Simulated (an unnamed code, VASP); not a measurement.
**One calculation of InSe, two programs**

```
CELL_PARAMETERS angstrom
4.04046 0.00000 0.00000
-2.02023 3.49914 0.00000
0.00000 0.00000 16.73172
ATOMIC_POSITIONS crystal
In 0.33333 0.66667 0.16641
In 0.66667 0.33333 0.66641
In 0.33333 0.66667 0.33359
In 0.66667 0.33333 0.83359
Se 0.33333 0.66667 0.58991
Se 0.66667 0.33333 0.08991
Se 0.33333 0.66667 0.91009
Se 0.66667 0.33333 0.41009
```

Alike in both runs: functional PBE; dispersion D4; k mesh 6 × 6 × 2; occupations gaussian, width 0.1 eV; no spin polarisation.

The unnamed code relaxed the structure, and its values are those at the end. VASP's run is a single point on that final structure, the one shown.

```csv
,VASP,unnamed code
version,VASP 6.6.1,unnamed code
potentials or method,"VASP PAW PBE potentials, release 64 (In_d, Se)","scalar-relativistic, plane waves, PAW"
plane-wave cutoff (eV),500,420
valence electrons in the cell,76,116
```

```tsv
	VASP	unnamed code	unnamed code less VASP
gap on the k mesh at the Fermi level (eV)	0.31	0.32	+0.013
least direct gap on the mesh (eV)	0.31	0.32	+0.013
pressure (GPa)	-0.1	-0.1	-0.04
rms of the force components (eV/Å)	0.020	0.014	-0.0065
```

VASP's potentials hold 76 valence electrons a cell and the unnamed code's 116, so a difference there can come from the potentials and not from the codes.

Cost of the runs:

|  | unnamed code | VASP |
| --- | --- | --- |
| wall time | 17 s | not given |
| run on | 4 threads | 1 core |
| processor | Arm Neoverse V2 | virtual AMD Turin |
| launch command | `dft run input.yaml --threads 4 --pin off --max-ram 10240MiB --backend cpu --events-out ev --progress --plain --runs-dir out` | `mpirun -np 1 vasp_std > vasp.out` |

Each run was timed once on a shared host, so it is rough. The unnamed code's time covers its whole relaxation, of 5 steps. The unnamed code was a development build.
